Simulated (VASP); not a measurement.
# HfS2 in VASP: single point with PBE+D3(BJ)

Aim: the single point of HfS2 with PBE+D3(BJ).

Everything below comes from runs of VASP 6.6.1. Logs are shortened: lines on timing, memory, paths and dates and some standing lists are left out, and cuts for length are marked.

## (1) The cell of the first run

The cell holds a slab with vacuum, 3 atoms: a = 3.618 Å, b = 3.618 Å, c = 22.480 Å, α = 90.00°, β = 90.00°, γ = 120.00°.

## (2) Single point, PBE+D3(BJ)

The input, INCAR:

```
SYSTEM = HfS2
ALGO = Normal ; DIPOL = 0.5 0.5 0.403
EDIFF = 1E-6 ; ENCUT = 400
GGA = PE ; GGA_COMPAT = .FALSE.
IDIPOL = 3 ; ISIF = 2
ISMEAR = 0 ; IVDW = 12
LASPH = .TRUE. ; LCHARG = .FALSE.
LDIPOL = .TRUE. ; LREAL = .FALSE.
LWAVE = .FALSE. ; NBANDS = 18
NELM = 120 ; NELMDL = -8
PREC = Accurate ; SIGMA = 0.04
```

The input, KPOINTS:

```
k-points
0
G
  12 12 1
  0 0 0
```

The input, POSCAR:

```
HfS2
1.0
    3.6177832670      0.0000000000      0.0000000000
   -1.8088916335      3.1330922147      0.0000000000
    0.0000000000      0.0000000000     22.4800000000
S Hf
2 1
Direct
    0.3333333333      0.6666666667      0.3385259216
    0.6666666667      0.3333333333      0.4681598222
    0.0000000000      0.0000000000      0.4031864010
```

Potentials or basis: VASP PAW PBE potentials, release 64 (S, Hf_pv).

The run is started by

```
cat potpaw_PBE.64/S/POTCAR potpaw_PBE.64/Hf_pv/POTCAR > POTCAR
mpirun -np 1 vasp_std > vasp.out
```

OUTCAR:

```text
SYSTEM = HfS2
   EDIFF = 1E-6
   ENCUT = 400
   GGA = PE
   ISIF = 2
   ISMEAR = 0
   IVDW = 12
   LASPH = .TRUE.
   LREAL = .FALSE.
   NELM = 120
   NELMDL = -8
   PREC = Accurate
 IVDW          = 12

 ion  position               nearest neighbor table
   1  0.333  0.667  0.339-   3 2.54   3 2.54   3 2.54
   2  0.667  0.333  0.468-   3 2.55   3 2.55   3 2.55
   3  0.000  0.000  0.403-   1 2.54   1 2.54   1 2.54   2 2.55   2 2.55   2 2.55

  LATTYP: Found a hexagonal cell.
 ALAT       =     3.6177832670
 C/A-ratio  =     6.2137497857

  Lattice vectors:

 A1 = (   3.6177832670,   0.0000000000,   0.0000000000)
 A2 = (  -1.8088916335,   3.1330922147,   0.0000000000)
 A3 = (   0.0000000000,   0.0000000000,  22.4800000000)

Analysis of symmetry for initial positions (statically):
=====================================================================
 Subroutine PRICEL returns:
 Original cell was already a primitive cell.

 Routine SETGRP: Setting up the symmetry group for a
 hexagonal supercell.

 Subroutine GETGRP returns: Found  6 space group operations
 (whereof  6 operations were pure point group operations)
 out of a pool of 24 trial point group operations.

The static configuration has the point symmetry C_3v.

Analysis of symmetry for dynamics (positions and initial velocities):
=====================================================================
 Subroutine PRICEL returns:
 Original cell was already a primitive cell.

 Routine SETGRP: Setting up the symmetry group for a
 hexagonal supercell.

 Subroutine GETGRP returns: Found  6 space group operations
 (whereof  6 operations were pure point group operations)
 out of a pool of 24 trial point group operations.

The dynamic configuration has the point symmetry C_3v.

 Subroutine INISYM returns: Found  6 space group operations
 (whereof  6 operations are pure point group operations),
 and found     1 'primitive' translations

----------------------------------------------------------------------------------------

                                     Primitive cell

  volume of cell :     254.8074

  direct lattice vectors                    reciprocal lattice vectors
     3.617783267  0.000000000  0.000000000     0.276412357  0.159586749  0.000000000
    -1.808891634  3.133092215  0.000000000     0.000000000  0.319173497  0.000000000
     0.000000000  0.000000000 22.480000000     0.000000000  0.000000000  0.044483986

  length of vectors
     3.617783267  3.617783267 22.480000000     0.319173497  0.319173497  0.044483986

  position of ions in fractional coordinates (direct lattice)
[... 84 lines left out ...]
   TEBEG  =    0.0;   TEEND  =   0.0 temperature during run
   PSTRESS=    0.0 pullay stress
   NELECT =      22.0000    total number of electrons
   NUPDOWN=      -1.0000    fix difference up-down
   EMIN   =  10.00;   EMAX   =-10.00  energy-range for DOS
   EFERMI =   0.00;   METHOD = LEGACY
   ISMEAR =     0;   SIGMA  =   0.04  broadening in eV -4-tet -1-fermi 0-gaus
   EFERMI_NEDOS =   21; number of points for ismear=-14 and -15
   IALGO  =     38    algorithm
   IMIX   =      4    mixing-type and parameters
     AMIX     =   0.40;   BMIX     =  1.00
     AMIX_MAG =   1.60;   BMIX_MAG =  1.00
  volume/ion in A,a.u.               =      84.94       573.18
  Fermi-wavevector in a.u.,A,eV,Ry     =   0.723566  1.367342  7.123307  0.523548
  Thomas-Fermi vector in A             =   1.813815
   LORBIT       =      0    0 simple, 1 ext, 2 COOP (PROOUT), +10 PAW based schemes
   GGA     = PE    functional components
   LHFCALC =     F    Hartree Fock is set to
   AEXX    =    0.0000 exact exchange contribution
   IVDW    =    12    specifies the selected vdW correction
   LEPSILON=     F    determine dielectric tensor
   LRPA    =     F    only Hartree local field effects (RPA)
 non-spin polarized calculation
 Gauss-broadening in eV      SIGMA  =   0.04
  energy-cutoff  :      400.00
  volume of cell :      254.81
 maximum number of plane-waves:      4668
 NGX is ok and might be reduce to    24
   NGX = 11   NGY = 11   NGZ = 73

 dipolmoment           0.000000      0.000000     -0.000001 electrons x Angstroem

 number of electron      21.9999997 magnetization

 dipolmoment           0.000000      0.000000      0.001454 electrons x Angstroem

 Free energy of the ion-electron system (eV)
  ---------------------------------------------------
  ext. energy  EPLUGINS =         0.00000000
  ---------------------------------------------------
  free energy    TOTEN  =       -22.91891546 eV

  energy without entropy =      -22.91891546  energy(sigma->0) =      -22.91891546

 E-fermi :  -3.6414     XC(G=0):  -2.9720

 val. band max:       -3.8397272586   @ k =   0.0000   0.0000   0.0000
 cond. band min:      -2.6197368553   @ k =   0.5000  -0.0000   0.0000
 fundamental gap:      1.2199904033
 Fermi energy:        -3.6413862465

 k-point     1 :       0.0000    0.0000    0.0000
  band No.  band energies     occupation
      1     -34.4963      2.00000
      2     -34.3847      2.00000
      3     -34.3847      2.00000
      4     -16.6876      2.00000
      5     -15.3048      2.00000
      6      -7.9567      2.00000
[... 376 lines left out ...]
      5     -15.2072      2.00000
      6      -7.5781      2.00000
[... 10 lines left out ...]
     17       4.0996      0.00000
     18       5.3177      0.00000

------------------------ aborting loop because EDIFF is reached ----------------------------------------

 vacuum level on the upper side and lower side of the slab       (xc-potential included)        -0.125        -0.145

 Edisp (eV)   -0.68569

 E8    (eV) :    -0.3147

  FORCE on cell =-STRESS in cart. coord.  units (eV):
  Direction    XX          YY          ZZ          XY          YZ          ZX
  --------------------------------------------------------------------------------------
  -------------------------------------------------------------------------------------
  Total      -0.28443    -0.28443    -0.26404     0.00000     0.00000     0.00000
  in kB      -1.78844    -1.78844    -1.66022     0.00000     0.00000     0.00000
  external pressure =       -1.75 kB  Pullay stress =        0.00 kB

 VOLUME and BASIS-vectors are now :
 -----------------------------------------------------------------------------
  energy-cutoff  :      400.00
  volume of cell :      254.81
      direct lattice vectors                 reciprocal lattice vectors
     3.617783267  0.000000000  0.000000000     0.276412357  0.159586749  0.000000000
    -1.808891634  3.133092215  0.000000000     0.000000000  0.319173497  0.000000000
     0.000000000  0.000000000 22.480000000     0.000000000  0.000000000  0.044483986

 POSITION                                       TOTAL-FORCE (eV/Angst)
 -----------------------------------------------------------------------------------
     -0.00000      2.08873      7.61006        -0.000000      0.000000      0.049618
      1.80889      1.04436     10.52423        -0.000000      0.000000     -0.112230
      0.00000      0.00000      9.06363         0.000000     -0.000000      0.062612
 -----------------------------------------------------------------------------------
    total drift:                                0.000000     -0.000000     -0.000102

  FREE ENERGIE OF THE ION-ELECTRON SYSTEM (eV)
  ---------------------------------------------------
  free  energy   TOTEN  =       -23.6046091792 eV

  energy  without entropy=      -23.6046091792  energy(sigma->0) =      -23.60460918

 vacuum level on the upper side and lower side of the slab         2.384         2.361
```

OSZICAR:

```text
N       E                     dE             d eps       ncg     rms          rms(c)
DAV:   1     0.970327517193E+02    0.97033E+02   -0.86049E+03   836   0.732E+02
DAV:   2    -0.132027740877E+02   -0.11024E+03   -0.10860E+03   884   0.164E+02
DAV:   3    -0.245711427512E+02   -0.11368E+02   -0.11321E+02   920   0.510E+01
[... 17 lines left out ...]
DAV:  21    -0.229189032912E+02   -0.41748E-04   -0.12894E-06   786   0.402E-03    0.732E-03
DAV:  22    -0.229189115479E+02   -0.82566E-05   -0.18130E-07   820   0.161E-03    0.144E-03
DAV:  23    -0.229189138433E+02   -0.22955E-05   -0.47340E-08   734   0.772E-04    0.355E-04
DAV:  24    -0.229189151517E+02   -0.13084E-05   -0.32590E-08   668   0.504E-04    0.204E-04
DAV:  25    -0.229189154603E+02   -0.30857E-06   -0.56240E-09   722   0.221E-04
   1 F= -.23604609E+02 E0= -.23604609E+02  d E =-.657889E-14
```

Wall time 82 s (1 thread of Intel Xeon 8481C, shared host); peak memory 0.29 GiB.

What came out:

| Property | Result |
| --- | --- |
| Free energy | -23.6046 eV |
| Largest force | 0.112 eV/Å |
| Band gap on the k mesh | 1.22 eV (least direct gap 2.08 eV) |
| Dispersion energy per atom | -0.229 eV |

Forces in eV/Å, atoms in the order of the input:
```
S    0.000  0.000  0.050
S    0.000  0.000 -0.112
Hf   0.000  0.000  0.063
```

Levels at points of the mesh, in eV from the valence-band top:
| k point | band 9 | band 10 | band 11 | band 12 | band 13 | band 14 |
| --- | --- | --- | --- | --- | --- | --- |
| (0.00, 0.00, 0.00) | -0.93 | 0.00 | 0.00 | 2.08 | 2.08 | 2.76 |
| (0.50, 0.00, 0.00) | -2.33 | -1.32 | -1.04 | 1.22 | 4.17 | 4.27 |

Caveat: spin-orbit coupling is left out, which moves the levels of the heavy elements.
